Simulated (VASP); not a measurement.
# Al in VASP: single point with PBEsol

Aim: the single point of Al with PBEsol.

Everything below comes from runs of VASP 6.6.1. Logs are shortened: lines on timing, memory, paths and dates and some standing lists are left out, and cuts for length are marked.

**1. The cell of the first run**

The cell holds a slab with vacuum, 4 atoms: a = 2.926 Å, b = 2.926 Å, c = 28.504 Å, α = 90.00°, β = 90.00°, γ = 120.00°.

**2. Single point, PBEsol**

The input, INCAR:

```
PREC     = Accurate       # precision mode
ENCUT    = 400            # plane-wave cutoff, eV
EDIFF    = 1E-6           # SCF threshold, eV
ISMEAR   = 1              # smearing method
SIGMA    = 0.1            # smearing width, eV
LREAL    = False          # projectors in reciprocal space
LASPH    = True           # aspherical terms in the spheres
NELM     = 120            # most SCF steps
ALGO     = Normal         # electronic algorithm
ISIF     = 2              # what is computed and relaxed
LWAVE    = False          # write WAVECAR
LCHARG   = False          # write CHGCAR
LDIPOL   = True         
IDIPOL   = 3            
DIPOL    = 0.5 0.5 0.657
GGA      = PS             # functional
NBANDS   = 14             # bands
GGA_COMPAT= False        
NELMDL   = -8
```

The input, KPOINTS:

```
regular mesh
0
Gamma
  15 15 1
```

The input, POSCAR:

```
Al
1.0
    2.9261087288      0.0000000000      0.0000000000
   -1.4630543644      2.5340844934      0.0000000000
    0.0000000000      0.0000000000     28.5040166499
Al
4
Direct
    0.6666666667      0.3333333333      0.5408266165
    0.3333333333      0.6666666667      0.6180441966
    1.0000000000      0.0000000000      0.6947139385
    0.6666666667      0.3333333333      0.7729305199
```

Potentials or basis: VASP PAW PBE potentials, release 64 (Al).

Run with:

```bash
cat potpaw_PBE.64/Al/POTCAR > POTCAR
mpirun -np 1 vasp_std > vasp.out
```

OUTCAR:

```text
PREC = Accurate
   ENCUT = 400
   EDIFF = 1E-6
   ISMEAR = 1
   LREAL = False
   LASPH = True
   NELM = 120
   ISIF = 2
   GGA = PS
   NELMDL = -8

 ion  position               nearest neighbor table
   1  0.667  0.333  0.541-   2 2.77   2 2.77   2 2.77
   2  0.333  0.667  0.618-   3 2.76   3 2.76   3 2.76   1 2.77   1 2.77   1 2.77
   3  0.000  0.000  0.695-   2 2.76   2 2.76   2 2.76   4 2.80   4 2.80   4 2.80
   4  0.667  0.333  0.773-   3 2.80   3 2.80   3 2.80

  LATTYP: Found a hexagonal cell.
 ALAT       =     2.9261087288
 C/A-ratio  =     9.7412705035

  Lattice vectors:

 A1 = (   2.9261087288,   0.0000000000,   0.0000000000)
 A2 = (  -1.4630543644,   2.5340844934,   0.0000000000)
 A3 = (   0.0000000000,   0.0000000000,  28.5040166499)

Analysis of symmetry for initial positions (statically):
=====================================================================
 Subroutine PRICEL returns:
 Original cell was already a primitive cell.

 Routine SETGRP: Setting up the symmetry group for a
 hexagonal supercell.

 Subroutine GETGRP returns: Found  6 space group operations
 (whereof  6 operations were pure point group operations)
 out of a pool of 24 trial point group operations.

The static configuration has the point symmetry C_3v.

Analysis of symmetry for dynamics (positions and initial velocities):
=====================================================================
 Subroutine PRICEL returns:
 Original cell was already a primitive cell.

 Routine SETGRP: Setting up the symmetry group for a
 hexagonal supercell.

 Subroutine GETGRP returns: Found  6 space group operations
 (whereof  6 operations were pure point group operations)
 out of a pool of 24 trial point group operations.

The dynamic configuration has the point symmetry C_3v.

 Subroutine INISYM returns: Found  6 space group operations
 (whereof  6 operations are pure point group operations),
 and found     1 'primitive' translations

----------------------------------------------------------------------------------------

                                     Primitive cell

  volume of cell :     211.3575

  direct lattice vectors                    reciprocal lattice vectors
     2.926108729  0.000000000  0.000000000     0.341750800  0.197309917  0.000000000
    -1.463054364  2.534084493  0.000000000     0.000000000  0.394619833  0.000000000
     0.000000000  0.000000000 28.504016650     0.000000000  0.000000000  0.035082775

  length of vectors
     2.926108729  2.926108729 28.504016650     0.394619833  0.394619833  0.035082775

  position of ions in fractional coordinates (direct lattice)
     0.666666667  0.333333333  0.540826616
     0.333333333  0.666666667  0.618044197
     0.000000000  0.000000000  0.694713939
     0.666666667  0.333333333  0.772930520

[... 104 lines left out ...]
   LHFCALC =     F    Hartree Fock is set to
   AEXX    =    0.0000 exact exchange contribution
   IVDW    =     0    specifies the selected vdW correction
   LEPSILON=     F    determine dielectric tensor
   LRPA    =     F    only Hartree local field effects (RPA)
 non-spin polarized calculation
 Methfessel and Paxton  Order N= 1 SIGMA  =   0.10
  energy-cutoff  :      400.00
  volume of cell :      211.36
 maximum number of plane-waves:      3870
 NGX is ok and might be reduce to    20

 dipolmoment           0.000000      0.000000      0.001347 electrons x Angstroem

 number of electron      12.0000000 magnetization

 dipolmoment           0.000000      0.000000     -0.000576 electrons x Angstroem

 Free energy of the ion-electron system (eV)
  ---------------------------------------------------
  ext. energy  EPLUGINS =         0.00000000
  ---------------------------------------------------
  free energy    TOTEN  =       -15.37376750 eV

  energy without entropy =      -15.37608441  energy(sigma->0) =      -15.37453980

 E-fermi :  -0.2286     XC(G=0):  -3.8432

 val. band max:       -0.3112966101   @ k =   0.2667   0.2667   0.0000
 cond. band min:      -0.1858471224   @ k =   0.3333   0.2000   0.0000
 fundamental gap:      0.1254494877
 Fermi energy:        -0.2285653667

 k-point     1 :       0.0000    0.0000    0.0000
  band No.  band energies     occupation
      1     -11.0457      2.00000
      2      -9.8375      2.00000
      3      -8.0434      2.00000
      4      -5.5236      2.00000
      5      -3.1955      2.00000
      6      -0.0420     -0.02411
      7       2.3950      0.00000
      8       3.5631      0.00000
      9       3.7819      0.00000
     10       4.5273      0.00000
     11       4.6323      0.00000
     12       6.0573      0.00000
     13       6.1228      0.00000
     14       8.0635      0.00000
[... 377 lines left out ...]
      1      -4.7702      2.00000
      2      -4.7396      2.00000
      3      -3.6330      2.00000
      4      -3.5953      2.00000
      5      -2.0902      2.00000
      6      -1.5359      2.00000
      7      -0.5086      2.00055
      8       0.2353     -0.00000
      9       0.9912     -0.00000
     10       1.1818     -0.00000
     11       2.4948      0.00000
     12       2.7859      0.00000
     13       3.1620      0.00000
     14       4.9688      0.00000

 [... further k-points ...]

------------------------ aborting loop because EDIFF is reached ----------------------------------------

 vacuum level on the upper side and lower side of the slab       (xc-potential included)        -0.185        -0.171

  FORCE on cell =-STRESS in cart. coord.  units (eV):
  Direction    XX          YY          ZZ          XY          YZ          ZX
  --------------------------------------------------------------------------------------
  -------------------------------------------------------------------------------------
  Total       -2.1453974     -2.1453974      1.0633172     -0.0000000      0.0000000      0.0000000
  in kB      -16.2630019    -16.2630019      8.0603854     -0.0000000      0.0000000      0.0000000
  external PRESSURE =      -8.1552062 kB  Pullay stress =       0.0000000 kB

 VOLUME and BASIS-vectors are now :
 -----------------------------------------------------------------------------
  energy-cutoff  :      400.00
  volume of cell :      211.36
      direct lattice vectors                 reciprocal lattice vectors
     2.926108729  0.000000000  0.000000000     0.341750800  0.197309917  0.000000000
    -1.463054364  2.534084493  0.000000000     0.000000000  0.394619833  0.000000000
     0.000000000  0.000000000 28.504016650     0.000000000  0.000000000  0.035082775

 POSITION                                       TOTAL-FORCE (eV/Angst)
 -----------------------------------------------------------------------------------
      1.46305      0.84469     15.41573        -0.000000     -0.000000     -0.205203
     -0.00000      1.68939     17.61674         0.000000     -0.000000      0.025513
      0.00000      0.00000     19.80214        -0.000000     -0.000000      0.077125
      1.46305      0.84469     22.03162         0.000000      0.000000      0.102564
 -----------------------------------------------------------------------------------
    total drift:                               -0.000000      0.000000     -0.000008

  FREE ENERGIE OF THE ION-ELECTRON SYSTEM (eV)
  ---------------------------------------------------
  free  energy   TOTEN  =       -15.3737674952 eV

  energy  without entropy=      -15.3760844087  energy(sigma->0) =      -15.37453980

 vacuum level on the upper side and lower side of the slab         3.603         3.617
```

OSZICAR:

```text
N       E                     dE             d eps       ncg     rms          rms(c)
DAV:   1     0.250673050710E+02    0.25067E+02   -0.33134E+03   756   0.483E+02
DAV:   2    -0.145834175157E+02   -0.39651E+02   -0.36975E+02  1112   0.914E+01
DAV:   3    -0.160620893245E+02   -0.14787E+01   -0.14560E+01   998   0.180E+01
DAV:   4    -0.161169827968E+02   -0.54893E-01   -0.54878E-01  1162   0.431E+00
[... 18 lines left out ...]
DAV:  23    -0.153737516503E+02   -0.15774E-04   -0.52126E-07   842   0.226E-03    0.101E-03
DAV:  24    -0.153737640344E+02   -0.12384E-04   -0.65219E-07   758   0.185E-03    0.799E-04
DAV:  25    -0.153737656314E+02   -0.15970E-05   -0.39024E-08   802   0.612E-04    0.529E-04
DAV:  26    -0.153737671659E+02   -0.15346E-05   -0.74328E-08   718   0.740E-04    0.306E-04
DAV:  27    -0.153737674952E+02   -0.32924E-06   -0.98691E-09   728   0.299E-04
   1 F= -.15373767E+02 E0= -.15374540E+02  d E =0.231691E-02
```

stdout:

```text
POSCAR found type information on POSCAR Al
 POSCAR found :  1 types and       4 ions
 scaLAPACK will be used
 -----------------------------------------------------------------------------
|                                                                             |
|                                                                             |
|     You enforced a specific xc type in the INCAR file but a different       |
|     I HOPE YOU KNOW WHAT YOU ARE DOING!                                     |
|                                                                             |
 -----------------------------------------------------------------------------

 LDA part: xc-table for (Slater+PW92), standard interpolation
 POSCAR, INCAR and KPOINTS ok, starting setup
 FFT: planning ... GRIDC
 FFT: planning ... GRID_SOFT
 FFT: planning ... GRID
 WAVECAR not read
 entering main loop
```

Run time: 1.7 min. Hardware: 1 thread of Intel Xeon 8481C, shared host; peak memory 0.26 GiB.

What came out:

* Free energy: -15.3738 eV
* Largest force: 0.205 eV/Å
* Band gap on the k mesh: zero (bands 6 and 7 overlap by 1.99 eV)

Forces on the atoms (eV/Å):
```
Al   0.000  0.000 -0.205
Al   0.000  0.000  0.026
Al   0.000  0.000  0.077
Al   0.000  0.000  0.103
```

Caveat: the PAW data sets were made with another functional, which shifts forces and pressure a little.

The gap in the log of VASP goes by the Fermi energy; the results here count the filled bands.